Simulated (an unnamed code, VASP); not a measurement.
# Two plane-wave programs on TiTl2

```
Ti Tl
1.0
    -1.64391    1.64391    6.56638
     1.64391   -1.64391    6.56638
     1.64391    1.64391   -6.56638
Ti Tl
1 2
Direct
  0.00000 0.00000 0.00000
  0.64633 0.64633 0.00000
  0.35367 0.35367 0.00000
```

Alike in both runs: functional PBE; k mesh 16 × 16 × 16; occupations gaussian, width 0.1 eV; no spin polarisation.

The unnamed code relaxed the structure, and its values are those at the end. VASP's run is a single point on that final structure, the one shown.

|  | VASP | unnamed code |
| --- | --- | --- |
| version | VASP 6.6.1 | unnamed code |
| potentials or method | VASP PAW PBE potentials, release 64 (Ti_sv, Tl_d) | scalar-relativistic, plane waves, PAW |
| plane-wave cutoff (eV) | 520 | 420 |
| valence electrons in the cell | 38 | 38 |

|  | VASP | unnamed code | unnamed code less VASP |
| --- | --- | --- | --- |
| gap on the k mesh at the Fermi level (eV) | none | none | - |
| pressure (GPa) | 0.0 | 0.0 | +0.02 |

A gap of «none» marks a metal or a gap that the smearing closes.

Neither program's run includes spin-orbit coupling.

Run times:

|  | unnamed code | VASP |
| --- | --- | --- |
| wall time | 279 s | not given |
| run on | 1 thread | 1 core |
| processor | Intel Xeon 6975P-C (Granite Rapids) | Intel Xeon 6975P-C (Granite Rapids) |
| launch command | `dft run input.yaml --threads 1 --pin off --max-ram 2560MiB --backend cpu --events-out ev --progress --plain --runs-dir out` | `mpirun -np 1 vasp_std > vasp.out` |

Each run was timed once on a shared host, so it is rough. The unnamed code's time covers its whole relaxation, of 19 steps. The unnamed code was a development build. These times show the scale of the cost.
